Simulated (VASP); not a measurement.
## NiO: single point with r2SCAN+D3(BJ)

NiO:

```xyz
2
Lattice="0.0000 2.0577 2.0577 2.0577 0.0000 2.0577 2.0577 2.0577 0.0000" Properties=species:S:1:pos:R:3 pbc="T T T"
Ni    0.0000    0.0000    0.0000
O     2.0577    2.0577    2.0577
```

```yaml
Program: VASP 6.6.1
Task: single point
Functional: r2SCAN
Dispersion: D3(BJ)
Potentials_or_basis: VASP PAW PBE potentials, release 64 (Ni_sv_GW, O)
Cutoff: 770 eV
k_mesh: 11 × 11 × 11
Occupations: fermi-dirac, width 0.05 eV
Spin: collinear spin, ferromagnetic start
Starting_moments: "[1.0, 0.0] μB"
Dipole_correction: no
Further_INCAR_settings: ALGO = Normal; EDIFF = 1e-06; NBANDS = 23
```

| Property | Result |
| --- | --- |
| Pressure | 11.0 GPa |
| Band gap on the k mesh | 0.70 eV (least direct gap 1.75 eV) |
| Net moment | 2.00 μB per cell |
| Site moments | Ni +1.70; O +0.27 μB |
| Valence electrons inside the program's atomic spheres | Ni 16.15; O 5.08 |
| Dispersion energy per atom | -0.129 eV |

Levels at points of the mesh, in eV from the valence-band top:
Spin up:
```tsv
k point	band 10	band 11	band 12	band 13	band 14	band 15	band 16	band 17
(0.00, 0.00, 0.00)	-3.22	-3.07	-3.07	-3.07	2.37	18.84	19.92	19.92
```
Spin down:
| k point | band 9 | band 10 | band 11 | band 12 | band 13 | band 14 |
| --- | --- | --- | --- | --- | --- | --- |
| (0.00, 0.00, 0.00) | -2.33 | -2.33 | -2.33 | 0.70 | 0.70 | 2.96 |

Wall time 9.9 min on 1 thread of AMD EPYC 7R43 64-Core Processor (Zen 3) (shared host), peak memory 0.22 GiB.

Caveat: the cell stands under pressure; the PAW data sets were made with another functional, which shifts forces and pressure a little; an odd mesh through Γ misses points on the zone boundary, where band edges can lie; a cell with one magnetic atom can't hold antiferromagnetic order, which such compounds often take. r2SCAN opens gaps a little over a GGA but as a rule still falls short of measured ones.
